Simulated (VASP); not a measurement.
Set up this calculation in VASP 6.6.1, as the native input.

| Quantity | Value |
| --- | --- |
| Task | dielectric tensor |
| Functional | PBEsol |
| Potentials or basis | VASP PAW PBE potentials, release 64 (Hf_pv, O) |
| Cutoff | 520 eV |
| k mesh | 4 × 4 × 6 |
| Occupations | gaussian, width 0.01 eV |
| Spin | no spin polarisation |
| Dipole correction | no |
| Further INCAR settings | ALGO = Normal; EDIFF = 1e-08 |

The structure of HfO2 lies in POSCAR:

```
HfO2
1.0
    4.8135330000      0.0000000000      0.0000000000
    0.0000000000      4.8135330000      0.0000000000
    0.0000000000      0.0000000000      3.2054150000
Hf O
2 4
Direct
    0.0000000000      0.0000000000      0.0000000000
    0.5000000000      0.5000000000      0.5000000000
    0.1949550000      0.8050450000      0.5000000000
    0.3050450000      0.3050450000      0.0000000000
    0.6949550000      0.6949550000      0.0000000000
    0.8050450000      0.1949550000      0.5000000000
```

One way to write it, as run:

INCAR

```
ALGO = Normal
EDIFF = 1E-8
ENCUT = 520
GGA = PS
GGA_COMPAT = False
ISIF = 2
ISMEAR = 0
LASPH = True
LCHARG = False
LEPSILON = True
LREAL = False
LWAVE = False
NELM = 120
PREC = Accurate
SIGMA = 0.01
```

KPOINTS

```
k-points
0
Gamma
  4 4 6
```

Potentials or basis: VASP PAW PBE potentials, release 64 (Hf_pv, O).

Command:

```bash
$ cat potpaw_PBE.64/Hf_pv/POTCAR potpaw_PBE.64/O/POTCAR > POTCAR
$ mpirun -np 1 vasp_std > vasp.out
```

It gave:

```yaml
Band_gap_on_the_k_mesh: 3.87 eV
Electronic_dielectric_tensor_diagonal: 4.54, 4.54, 5.14
Born_charges_mean_of_the_diagonal: Hf +5.62; O -2.81 e
```

Caveat: spin-orbit coupling is left out, which moves the levels of the heavy elements.

It took 6.4 min on 1 thread of Oxide Virtual Turin-like Processor, on a shared host, peak memory 0.3 GiB.
